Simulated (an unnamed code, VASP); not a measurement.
Te: VASP beside the unnamed code

```xyz
3
Lattice="4.5514 0.0000 0.0000 -2.2757 3.9416 0.0000 0.0000 0.0000 5.9316" Properties=species:S:1:pos:R:3 pbc="T T T"
Te    3.3366    0.0000    1.9772
Te   -1.6683    2.8896    3.9544
Te    0.6074    1.0520    0.0000
```

Alike in both runs: functional PBE; k mesh 6 × 6 × 4; occupations gaussian, width 0.1 eV; no spin polarisation.

The unnamed code relaxed the structure, and its values are those at the end. VASP's run is a single point on that final structure, the one shown.

```csv
,VASP,unnamed code
version,VASP 6.6.1,unnamed code
potentials or method,"VASP PAW PBE potentials, release 64 (Te)","scalar-relativistic, plane waves, PAW"
plane-wave cutoff (eV),520,420
valence electrons in the cell,18,48
```

```tsv
	VASP	unnamed code	unnamed code less VASP
gap on the k mesh at the Fermi level (eV)	0.27	0.29	+0.019
least direct gap on the mesh (eV)	0.27	0.29	+0.019
pressure (GPa)	-0.1	-0.1	0.00
rms of the force components (eV/Å)	0.007	0.012	+0.0054
```

VASP's potentials hold 18 valence electrons a cell and the unnamed code's 48, so a difference there can come from the potentials and not from the codes.

Spin-orbit coupling is off throughout.

Cost of the runs:

|  | VASP | unnamed code |
| --- | --- | --- |
| wall time | not given | 33 s |
| run on | 1 core | 1 thread |
| processor | Intel Xeon 6975P-C (Granite Rapids) | Arm Neoverse V1 |
| launch command | `mpirun -np 1 vasp_std > vasp.out` | `dft run input.yaml --threads 1 --pin off --max-ram 2560MiB --backend cpu --events-out ev --progress --plain --runs-dir out` |

Each run was timed once on a shared host, so it is rough. The unnamed code's time covers its whole relaxation, of 5 steps. The unnamed code was a development build. These times show the scale of the cost.
